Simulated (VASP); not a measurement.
# InP in VASP: a series of runs

The runs below take InP through single point, with PBE+D3(BJ).

Everything below comes from runs of VASP 6.6.1. Logs are shortened: lines on timing, memory, paths and dates and some standing lists are left out, and cuts for length are marked.

### 1 The cell of the first run

The cell holds a slab with vacuum, 2 atoms: a = 4.278 Å, b = 4.278 Å, c = 28.000 Å, α = 90.00°, β = 90.00°, γ = 120.00°.

### 2 Single point, PBE+D3(BJ)

Input file INCAR:

```
  PREC = Accurate
  ENCUT = 400
  EDIFF = 1E-6
  ISMEAR = 0
  SIGMA = 0.02
  LREAL = F
  LASPH = T
  NELM = 120
  ALGO = Normal
  ISIF = 2
  LWAVE = F
  LCHARG = F
  LDIPOL = T
  IDIPOL = 3
  DIPOL = 0.5 0.5 0.500
  GGA = PE
  IVDW = 12
  NBANDS = 16
  GGA_COMPAT = F
  NELMDL = -8
```

Input file KPOINTS:

```
regular mesh
0
Gamma
  9 9 1
```

Input file POSCAR:

```
InP
1.0
    4.2780000000      0.0000000000      0.0000000000
   -2.1390000000      3.7048566774      0.0000000000
    0.0000000000      0.0000000000     28.0000000000
In P
1 1
Direct
    0.3333333333      0.6666666667      0.5051071429
    0.6666666667      0.3333333333      0.4948928571
```

Potentials or basis: VASP PAW PBE potentials, release 64 (In_d, P).

On the command line:

```
> cat potpaw_PBE.64/In_d/POTCAR potpaw_PBE.64/P/POTCAR > POTCAR
> mpirun -np 1 vasp_std > vasp.out
```

OUTCAR:

```text
PREC = Accurate
   ENCUT = 400
   EDIFF = 1E-6
   ISMEAR = 0
   LREAL = F
   LASPH = T
   NELM = 120
   ISIF = 2
   GGA = PE
   IVDW = 12
   NELMDL = -8
 IVDW          = 12

 ion  position               nearest neighbor table
   1  0.333  0.667  0.505-   2 2.49   2 2.49   2 2.49
   2  0.667  0.333  0.495-   1 2.49   1 2.49   1 2.49

  LATTYP: Found a hexagonal cell.
 ALAT       =     4.2780000000
 C/A-ratio  =     6.5451145395

  Lattice vectors:

 A1 = (   4.2780000000,   0.0000000000,   0.0000000000)
 A2 = (  -2.1390000000,   3.7048566774,   0.0000000000)
 A3 = (   0.0000000000,   0.0000000000,  28.0000000000)

Analysis of symmetry for initial positions (statically):
=====================================================================
 Subroutine PRICEL returns:
 Original cell was already a primitive cell.

 Routine SETGRP: Setting up the symmetry group for a
 hexagonal supercell.

 Subroutine GETGRP returns: Found  6 space group operations
 (whereof  6 operations were pure point group operations)
 out of a pool of 24 trial point group operations.

The static configuration has the point symmetry C_3v.

Analysis of symmetry for dynamics (positions and initial velocities):
=====================================================================
 Subroutine PRICEL returns:
 Original cell was already a primitive cell.

 Routine SETGRP: Setting up the symmetry group for a
 hexagonal supercell.

 Subroutine GETGRP returns: Found  6 space group operations
 (whereof  6 operations were pure point group operations)
 out of a pool of 24 trial point group operations.

The dynamic configuration has the point symmetry C_3v.

 Subroutine INISYM returns: Found  6 space group operations
 (whereof  6 operations are pure point group operations),
 and found     1 'primitive' translations

----------------------------------------------------------------------------------------

                                     Primitive cell

  volume of cell :     443.7826

  direct lattice vectors                    reciprocal lattice vectors
     4.278000000  0.000000000  0.000000000     0.233754091  0.134957987  0.000000000
    -2.139000000  3.704856677  0.000000000     0.000000000  0.269915974  0.000000000
     0.000000000  0.000000000 28.000000000     0.000000000  0.000000000  0.035714286

  length of vectors
     4.278000000  4.278000000 28.000000000     0.269915974  0.269915974  0.035714286

  position of ions in fractional coordinates (direct lattice)
     0.333333333  0.666666667  0.505107143
     0.666666667  0.333333333  0.494892857

  ion indices of the primitive-cell ions
   primitive index   ion index
                 1           1
                 2           2

----------------------------------------------------------------------------------------

 KPOINTS: regular mesh

Automatic generation of k-mesh.
 Grid dimensions read from file:
 generate k-points for:    9    9    1

 Generating k-lattice:

  Cartesian coordinates                     Fractional coordinates (reciprocal lattice)
     0.025972677  0.014995332  0.000000000     0.111111111  0.000000000  0.000000000
     0.000000000  0.029990664  0.000000000     0.000000000  0.111111111  0.000000000
     0.000000000  0.000000000  0.035714286     0.000000000  0.000000000  1.000000000

  Length of vectors
     0.029990664  0.029990664  0.035714286

  Shift w.r.t. Gamma in fractional coordinates (k-lattice)
     0.000000000  0.000000000  0.000000000

 Subroutine IBZKPT returns following result:
 ===========================================

 Found     12 irreducible k-points:

 Following reciprocal coordinates:
            Coordinates               Weight
  0.000000  0.000000  0.000000      1.000000
  0.111111  0.000000  0.000000      6.000000
  0.222222  0.000000  0.000000      6.000000
  0.333333  0.000000  0.000000      6.000000
  0.444444  0.000000  0.000000      6.000000
  0.111111  0.111111  0.000000      6.000000
  0.222222  0.111111  0.000000     12.000000
  0.333333  0.111111  0.000000     12.000000
  0.444444  0.111111  0.000000      6.000000
  0.222222  0.222222  0.000000      6.000000
  0.333333  0.222222  0.000000     12.000000
  0.333333  0.333333  0.000000      2.000000
   k-points           NKPTS =     12   k-points in BZ     NKDIM =     12   number of bands    NBANDS=     16
   number of dos      NEDOS =    301   number of ions     NIONS =      2
   total plane-waves  NPLWV = 150528
   dimension x,y,z NGX =    28 NGY =   28 NGZ =  192
   dimension x,y,z NGXF=    56 NGYF=   56 NGZF=  384
   ions per type =               1   1
   NGX,Y,Z   is equivalent  to a cutoff of  10.88, 10.88, 11.40 a.u.
   NGXF,Y,Z  is equivalent  to a cutoff of  21.76, 21.76, 22.80 a.u.
 SYSTEM =  unknown system
   PREC   = accura    normal or accurate (medium, high low for compatibility)
   ISTART =      0    job   : 0-new  1-cont  2-samecut
   ICHARG =      2    charge: 1-file 2-atom 10-const
   ISPIN  =      1    spin polarized calculation?
   LNONCOLLINEAR =      F non collinear calculations
   LSORBIT =      F    spin-orbit coupling
   LASPH  =      T    aspherical Exc in radial PAW
   ENCUT  =  400.0 eV  29.40 Ry    5.42 a.u.   6.98  6.98 45.66*2*pi/ulx,y,z
   NELM   =    120;   NELMIN=  2; NELMDL= -8     # of ELM steps
   EDIFF  = 0.1E-05   stopping-criterion for ELM
   LREAL  =      F    real-space projection
   EDIFFG = 0.1E-04   stopping-criterion for IOM
   NSW    =      0    number of steps for IOM
   IBRION =     -1    ionic relax: 0-MD 1-quasi-New 2-CG
   NFREE  =      0    steps in history (QN), initial steepest desc. (CG)
   ISIF   =      2    stress and relaxation
   ISYM   =      2    0-nonsym 1-usesym 2-fastsym
   POTIM  = 0.5000    time-step for ionic-motion
   TEBEG  =    0.0;   TEEND  =   0.0 temperature during run
   PSTRESS=    0.0 pullay stress
   NELECT =      18.0000    total number of electrons
   NUPDOWN=      -1.0000    fix difference up-down
   EMIN   =  10.00;   EMAX   =-10.00  energy-range for DOS
   EFERMI =   0.00;   METHOD = LEGACY
   ISMEAR =     0;   SIGMA  =   0.02  broadening in eV -4-tet -1-fermi 0-gaus
   EFERMI_NEDOS =   21; number of points for ismear=-14 and -15
   IALGO  =     38    algorithm
   IMIX   =      4    mixing-type and parameters
     AMIX     =   0.40;   BMIX     =  1.00
     AMIX_MAG =   1.60;   BMIX_MAG =  1.00
  volume/ion in A,a.u.               =     221.89      1497.40
  Fermi-wavevector in a.u.,A,eV,Ry     =   0.562482  1.062938  4.304699  0.316386
  Thomas-Fermi vector in A             =   1.599221
   LORBIT       =      0    0 simple, 1 ext, 2 COOP (PROOUT), +10 PAW based schemes
   GGA     = PE    functional components
   LHFCALC =     F    Hartree Fock is set to
   AEXX    =    0.0000 exact exchange contribution
   IVDW    =    12    specifies the selected vdW correction
   LEPSILON=     F    determine dielectric tensor
   LRPA    =     F    only Hartree local field effects (RPA)
 non-spin polarized calculation
 Gauss-broadening in eV      SIGMA  =   0.02
  energy-cutoff  :      400.00
  volume of cell :      443.78
 maximum number of plane-waves:      8109
 NGX is ok and might be reduce to    28
   NGX = 13   NGY = 13   NGZ = 91

 dipolmoment           0.000000      0.000000      0.000001 electrons x Angstroem

 number of electron      17.9999985 magnetization

 dipolmoment           0.000000      0.000000     -0.050424 electrons x Angstroem

 Free energy of the ion-electron system (eV)
  ---------------------------------------------------
  ext. energy  EPLUGINS =         0.00000000
  ---------------------------------------------------
  free energy    TOTEN  =        -7.52075911 eV

  energy without entropy =       -7.52075911  energy(sigma->0) =       -7.52075911

 E-fermi :  -3.8819     XC(G=0):  -1.5319

 val. band max:       -3.9719533814   @ k =   0.3333   0.3333   0.0000
 cond. band min:      -3.4981127841   @ k =   0.0000   0.0000   0.0000
 fundamental gap:      0.4738405973
 Fermi energy:        -3.8819202860

 k-point     1 :       0.0000    0.0000    0.0000
  band No.  band energies     occupation
      1     -18.3066      2.00000
      2     -18.1544      2.00000
      3     -18.1544      2.00000
      4     -18.0705      2.00000
      5     -18.0705      2.00000
      6     -14.1176      2.00000
[... 8 lines left out ...]
     15       1.0090      0.00000
     16       1.4634      0.00000

 k-point     2 :       0.1111    0.0000    0.0000
  band No.  band energies     occupation
      1     -18.3005      2.00000
      2     -18.1575      2.00000
      3     -18.1470      2.00000
      4     -18.0731      2.00000
      5     -18.0700      2.00000
      6     -14.0206      2.00000
[... 8 lines left out ...]
     15       1.1124      0.00000
     16       1.5103      0.00000

 k-point     3 :       0.2222    0.0000    0.0000
  band No.  band energies     occupation
      1     -18.2881      2.00000
      2     -18.1628      2.00000
      3     -18.1294      2.00000
      4     -18.0795      2.00000
      5     -18.0674      2.00000
      6     -13.7420      2.00000
[... 8 lines left out ...]
     15       1.7619      0.00000
     16       2.1272      0.00000

 k-point     4 :       0.3333    0.0000    0.0000
  band No.  band energies     occupation
      1     -18.2808      2.00000
      2     -18.1632      2.00000
      3     -18.1132      2.00000
      4     -18.0865      2.00000
      5     -18.0604      2.00000
      6     -13.3389      2.00000
[... 8 lines left out ...]
     15       2.5533      0.00000
     16       2.8958      0.00000
[... 96 lines left out ...]
 k-point    10 :       0.2222    0.2222    0.0000
  band No.  band energies     occupation
      1     -18.2642      2.00000
      2     -18.1724      2.00000
      3     -18.1112      2.00000
      4     -18.0866      2.00000
      5     -18.0609      2.00000
      6     -13.1248      2.00000
[... 8 lines left out ...]
     15       2.6362      0.00000
     16       2.9276      0.00000

 k-point    11 :       0.3333    0.2222    0.0000
  band No.  band energies     occupation
      1     -18.2535      2.00000
      2     -18.1746      2.00000
      3     -18.1097      2.00000
      4     -18.0878      2.00000
      5     -18.0592      2.00000
      6     -12.8216      2.00000
[... 8 lines left out ...]
     15       3.5059      0.00000
     16       3.6783      0.00000

 k-point    12 :       0.3333    0.3333    0.0000
  band No.  band energies     occupation
      1     -18.2408      2.00000
      2     -18.1816      2.00000
      3     -18.1108      2.00000
      4     -18.0867      2.00000
      5     -18.0617      2.00000
      6     -12.7041      2.00000
[... 8 lines left out ...]
     15       3.4563      0.00000
     16       3.8426      0.00000

------------------------ aborting loop because EDIFF is reached ----------------------------------------

 vacuum level on the upper side and lower side of the slab       (xc-potential included)        -0.290         0.274

 Edisp (eV)   -0.24909

 E8    (eV) :    -0.1177

  FORCE on cell =-STRESS in cart. coord.  units (eV):
  Direction    XX          YY          ZZ          XY          YZ          ZX
  --------------------------------------------------------------------------------------
  -------------------------------------------------------------------------------------
  Total      -0.89212    -0.89212     0.01687    -0.00000     0.00000    -0.00000
  in kB      -3.22079    -3.22079     0.06092    -0.00000     0.00000    -0.00000
  external pressure =       -2.13 kB  Pullay stress =        0.00 kB

 VOLUME and BASIS-vectors are now :
 -----------------------------------------------------------------------------
  energy-cutoff  :      400.00
  volume of cell :      443.78
      direct lattice vectors                 reciprocal lattice vectors
     4.278000000  0.000000000  0.000000000     0.233754091  0.134957987  0.000000000
    -2.139000000  3.704856677  0.000000000     0.000000000  0.269915974  0.000000000
     0.000000000  0.000000000 28.000000000     0.000000000  0.000000000  0.035714286

 POSITION                                       TOTAL-FORCE (eV/Angst)
 -----------------------------------------------------------------------------------
     -0.00000      2.46990     14.14300         0.000000      0.000000      0.119147
      2.13900      1.23495     13.85700        -0.000000     -0.000000     -0.119147
 -----------------------------------------------------------------------------------
    total drift:                                0.000001     -0.000001     -0.000330

  FREE ENERGIE OF THE ION-ELECTRON SYSTEM (eV)
  ---------------------------------------------------
  free  energy   TOTEN  =        -7.7698459395 eV

  energy  without entropy=       -7.7698459395  energy(sigma->0) =       -7.76984594

 vacuum level on the upper side and lower side of the slab         0.850         1.426
```

Run time: 84 s. Hardware: 1 thread of Intel Xeon 8481C, shared host; peak memory 0.41 GiB.

What came out:

| Property | Result |
| --- | --- |
| Free energy | -7.7698 eV |
| Largest force | 0.119 eV/Å |
| Band gap on the k mesh | 0.47 eV (least direct gap 0.98 eV) |
| Dispersion energy per atom | -0.125 eV |

Forces on the atoms (eV/Å):
```
In   0.000  0.000  0.119
P    0.000  0.000 -0.119
```

Caveat: semilocal functionals underestimate gaps, and a narrow one can read as zero; spin-orbit coupling is left out, which moves the levels of the heavy elements.

### 3 Single point, PBE+D3(BJ)

This run uses another cell than the first one.

Input file INCAR:

```
SYSTEM = InP
PREC = Accurate
ENCUT = 400
EDIFF = 1E-6
ISMEAR = 0
SIGMA = 0.02
LREAL = .FALSE.
LASPH = .TRUE.
NELM = 120
ALGO = Normal
ISIF = 2
LWAVE = .FALSE.
LCHARG = .FALSE.
LDIPOL = .TRUE.
IDIPOL = 3
DIPOL = 0.5 0.5 0.500
GGA = PE
IVDW = 12
NBANDS = 16
GGA_COMPAT = .FALSE.
NELMDL = -8
```

Input file KPOINTS:

```
Automatic mesh
0
G
  9 9 1
  0 0 0
```

Input file POSCAR:

```
InP
1.0
    4.2100000000      0.0000000000      0.0000000000
   -2.1050000000      3.6459669499      0.0000000000
    0.0000000000      0.0000000000     28.0000000000
In P
1 1
Direct
    0.3333333333      0.6666666667      0.5025535714
    0.6666666667      0.3333333333      0.4974464286
```

Potentials or basis: VASP PAW PBE potentials, release 64 (In_d, P).

On the command line:

```
> cat potpaw_PBE.64/In_d/POTCAR potpaw_PBE.64/P/POTCAR > POTCAR
> mpirun -np 1 vasp_std > vasp.out
```

Wall time 2.1 min (1 thread of Intel Xeon 8481C, shared host); peak memory 0.41 GiB.

Results (log left out):

| Property | Result |
| --- | --- |
| Free energy | -7.7565 eV |
| Largest force | 0.120 eV/Å |
| Band gap on the k mesh | 0.65 eV (least direct gap 1.18 eV) |
| Dispersion energy per atom | -0.130 eV |

Forces on the atoms (eV/Å):
```
In   0.000  0.000  0.120
P    0.000  0.000 -0.120
```

Levels at points of the mesh, in eV from the valence-band top:
| k point | band 7 | band 8 | band 9 | band 10 | band 11 | band 12 |
| --- | --- | --- | --- | --- | --- | --- |
| (0.00, 0.00, 0.00) | -1.79 | -0.52 | -0.52 | 0.65 | 4.10 | 4.70 |

Caveat: semilocal functionals underestimate gaps, and a narrow one can read as zero; spin-orbit coupling is left out, which moves the levels of the heavy elements.

(Continued in part 2 of 2.)
